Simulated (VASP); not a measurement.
Write the native input for VASP 6.6.1 that does the following.

```yaml
Task: single point
Functional: PBEsol
Potentials_or_basis: VASP PAW PBE potentials, release 64 (Si, Ge_d)
Cutoff: 500 eV
k_mesh: 9 × 9 × 6
Occupations: gaussian, width 0.02 eV
Spin: no spin polarisation
Dipole_correction: no
Further_INCAR_settings: ALGO = Normal; EDIFF = 1e-06; NBANDS = 26
```

The structure of SiGe lies in POSCAR:

```
SiGe
1.0
    3.9396027985      0.0000000000      0.0000000000
   -1.9698013992      3.4117961043      0.0000000000
    0.0000000000      0.0000000000      6.4291334345
Si Ge
2 2
Direct
    0.3333333333      0.6666666667     -0.0008463041
    0.6666666667      0.3333333333      0.4991536959
    0.3333333333      0.6666666667      0.3748463041
    0.6666666667      0.3333333333      0.8748463041
```

This cell differs from its parent crystal: strained cell.

The input as run:

INCAR

```
SYSTEM = SiGe
PREC = Accurate
ENCUT = 500
EDIFF = 1E-6
ISMEAR = 0
SIGMA = 0.02
LREAL = .False.
LASPH = .True.
NELM = 120
ALGO = Normal
ISIF = 2
LWAVE = .False.
LCHARG = .False.
GGA = PS
NBANDS = 26
GGA_COMPAT = .False.
```

KPOINTS

```
regular mesh
0
Gamma
  9 9 6
  0 0 0
```

Potentials or basis: VASP PAW PBE potentials, release 64 (Si, Ge_d).

Launch:

```sh
$ cat potpaw_PBE.64/Si/POTCAR potpaw_PBE.64/Ge_d/POTCAR > POTCAR
$ mpirun -np 1 vasp_std > vasp.out
```

Results of the run:

```yaml
Pressure: -1.4 GPa
Band_gap_on_the_k_mesh: 0.24 eV
```

Caveat: the cell differs from its parent crystal (strained cell); semilocal functionals underestimate gaps, and a narrow one can read as zero; the PAW data sets were made with another functional, which shifts forces and pressure a little.

Run time: 110 s on 1 thread of Intel Xeon 8481C, on a shared host, peak memory 0.24 GiB.
